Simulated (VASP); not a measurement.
Set up this calculation in VASP 6.6.1, as the native input.

```yaml
Task: relaxation of shape and atoms at fixed volume
Functional: r2SCAN
Potentials_or_basis: VASP PAW PBE potentials, release 64 (Sn_d, Se)
Cutoff: 600 eV
k_mesh: 9 × 9 × 4
Occupations: gaussian, width 0.02 eV
Spin: no spin polarisation
Dipole_correction: no
Further_INCAR_settings: ALGO = Normal; EDIFF = 1e-06; IBRION = 2; EDIFFG = -0.01; NSW = 50; ISIF = 4
```

Crystal: SnSe2.

```xyz
3
Lattice="3.8019 0.0000 0.0000 -1.9010 3.2926 0.0000 0.0000 0.0000 6.4604" Properties=species:S:1:pos:R:3 pbc="T T T"
Sn    0.0000    0.0000    0.0000
Se    0.0000    2.1950    1.5579
Se    1.9010    1.0975    4.9025
```

One way to write it, as run:

POSCAR

```
SnSe2
1.0
    3.8019308048      0.0000000000      0.0000000000
   -1.9009654024      3.2925686604      0.0000000000
    0.0000000000      0.0000000000      6.4604187120
Sn Se
1 2
Direct
    0.0000000000      0.0000000000      0.0000000000
    0.3333333333      0.6666666667      0.2411469470
    0.6666666667      0.3333333333      0.7588530530
```

INCAR.step1

```
PREC = Accurate ; ENCUT = 600
ISMEAR = 0 ; SIGMA = 0.02
LREAL = F ; LASPH = T
NELM = 100 ; GGA = PE
ALGO = Normal ; EDIFF = 1E-4
LWAVE = T ; LCHARG = F
```

INCAR.step2

```
PREC = Accurate ; ENCUT = 600
EDIFF = 1E-6 ; ISMEAR = 0
SIGMA = 0.02 ; LREAL = F
LASPH = T ; NELM = 100
ALGO = Normal ; ISIF = 4
LWAVE = F ; LCHARG = F
METAGGA = R2SCAN ; LMIXTAU = T
IBRION = 2 ; NSW = 50
EDIFFG = -0.01 ; ISTART = 1
```

KPOINTS

```
regular mesh
0
Gamma
  9 9 4
```

Potentials or basis: VASP PAW PBE potentials, release 64 (Sn_d, Se).

Command:

```console
$ cat potpaw_PBE.64/Sn_d/POTCAR potpaw_PBE.64/Se/POTCAR > POTCAR
$ cp INCAR.step1 INCAR
$ mpirun -np 1 vasp_std > vasp.out
$ cp INCAR.step2 INCAR
$ mpirun -np 1 vasp_std > vasp.out
```

Results of the run:

```yaml
Energy_gained_by_relaxing: 4.5 meV/atom
Ionic_steps: 5
Pressure_after_relaxing: 0.5 GPa
Largest_force_after_relaxing: 0.007 eV/Å
Band_gap_on_the_k_mesh: 1.07 eV (least direct gap 1.46 eV)
```

Caveat: the PAW data sets were made with another functional, which shifts forces and pressure a little; spin-orbit coupling is left out, which moves the levels of the heavy elements.

It took 10 min on 1 thread of Intel(R) Xeon(R) Platinum 8488C (Sapphire Rapids), on a shared host, peak memory 0.28 GiB.
